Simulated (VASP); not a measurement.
Te4O:

```
CELL_PARAMETERS angstrom
5.08349 0.00000 0.00000
0.00000 5.08349 0.00000
0.00000 0.00000 5.08349
ATOMIC_POSITIONS crystal
Te 0.00000 0.50000 0.50000
Te 0.50000 0.50000 0.00000
Te 0.50000 0.00000 0.50000
Te 0.00000 0.00000 0.00000
O 0.50000 0.50000 0.50000
```

The cell was generated, and may not be a known phase.

| Quantity | Value |
| --- | --- |
| Program | VASP 6.6.1 |
| Task | relaxation of cell and atoms |
| Functional | PBE |
| Potentials or basis | VASP PAW PBE potentials, release 64 (Te, O) |
| Cutoff | 600 eV |
| k mesh | 4 × 4 × 4 |
| Occupations | gaussian, width 0.1 eV |
| Spin | no spin polarisation |

At the start: pressure -4.9 GPa; volume 26.27 Å³/atom.

Question: Where does the relaxation end?

Answer: Over 3 steps the energy falls by 37.1 meV/atom and the volume is 24.04 Å³/atom (-8.5 %); space group Pm-3m (No. 221, to 0.1 Å) before and after.

The path:
```tsv
step	energy change (eV)	largest force (eV/Å)	pressure (GPa)	volume (Å³)
1	0.0000	0.0000	-4.90	131.37
2	-0.1627	0.0000	2.16	116.67
3	-0.1855	0.0000	0.00	120.18
```

Final structure:
```yaml
crystal:
  lattice:
    - [4.93491, 0.00000, 0.00000]
    - [0.00000, 4.93491, 0.00000]
    - [0.00000, 0.00000, 4.93491]
  atoms:
    - { symbol: Te, position: [0.00000, 0.50000, 0.50000] }
    - { symbol: Te, position: [0.50000, 0.50000, 0.00000] }
    - { symbol: Te, position: [0.50000, 0.00000, 0.50000] }
    - { symbol: Te, position: [0.00000, 0.00000, 0.00000] }
    - { symbol: O, position: [0.50000, 0.50000, 0.50000] }
```

Run time: the PBE cell relaxation behind this (5 atoms in its input) needed 61 s of wall time on one MPI rank of Intel Xeon Platinum 8488C (Sapphire Rapids). The command was `mpirun -np 1 vasp_std > vasp.out`. The host was shared with other jobs, which can slow a run.
